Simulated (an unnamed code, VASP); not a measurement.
# One calculation of GaP, two programs

POSCAR

```
GaP
1.0
    0.0000000000      2.5645584377      3.0774701252
    2.5645584377      0.0000000000      3.0774701252
    2.5645584377      2.5645584377      0.0000000000
Ga P
1 1
Direct
    0.0000000000      0.0000000000      0.0000000000
    0.7500000000      0.7500000000      0.7500000000
```

File INCAR.step1:

```
SYSTEM = GaP
ALGO = Normal
EDIFF = 1E-4
ENCUT = 520
GGA = PE
ISMEAR = 0
LASPH = .TRUE.
LCHARG = .FALSE.
LREAL = .FALSE.
LWAVE = .TRUE.
NBANDS = 16
NELM = 80
PREC = Accurate
SIGMA = 0.05
```

File INCAR.step2:

```
SYSTEM = GaP
ALGO = Normal
EDIFF = 1E-7
ENCUT = 520
ISIF = 2
ISMEAR = 0
ISTART = 1
LASPH = .TRUE.
LCHARG = .FALSE.
LMIXTAU = .TRUE.
LREAL = .FALSE.
LWAVE = .FALSE.
METAGGA = R2SCAN
NBANDS = 16
NELM = 80
PREC = Accurate
SIGMA = 0.05
```

KPOINTS

```
k-points
0
G
  10 10 10
  0 0 0
```

Input for the unnamed code:

```yaml
crystal:
  lattice:
    - [0.0, 2.5645584377, 3.0774701252]
    - [2.5645584377, 0.0, 3.0774701252]
    - [2.5645584377, 2.5645584377, 0.0]
  atoms:
    - { symbol: Ga, position: [0.0, 0.0, 0.0] }
    - { symbol: P, position: [0.75, 0.75, 0.75] }
basis:
  ecutwfc: 500
kpoints:
  mp_grid: { grid: [10, 10, 10] }
hamiltonian:
  xc: r2scan
scf:
  occupations: { method: gaussian, width: 0.05 }
output:
  forces: true
  stress: true
  eigenvalues: true
```

Alike in both runs: task single point; functional r2SCAN; k mesh 10 × 10 × 10; occupations gaussian, width 0.05 eV; no spin polarisation.

```csv
,VASP,unnamed code
version,VASP 6.6.1,unnamed code
potentials or method,"VASP PAW PBE potentials, release 64 (Ga_d, P)","scalar-relativistic, plane waves, PAW"
plane-wave cutoff (eV),520,500
valence electrons in the cell,18,18
```

The unnamed code gave:

* gap on the k mesh at the Fermi level (eV): 0.83
* least direct gap on the mesh (eV): 1.48
* pressure (GPa): -0.4
* traceless stress, the component that is largest in VASP (GPa): -13.15

Task: Estimate VASP's values.

Result: gap on the k mesh at the Fermi level (eV): 0.83; least direct gap on the mesh (eV): 1.46; pressure (GPa): -0.5; traceless stress, the component that is largest in VASP (GPa): -13.17.

VASP's potentials were made for PBE, not for r2SCAN. The functional is the same, so the differences come from potentials, cutoffs and numerics.
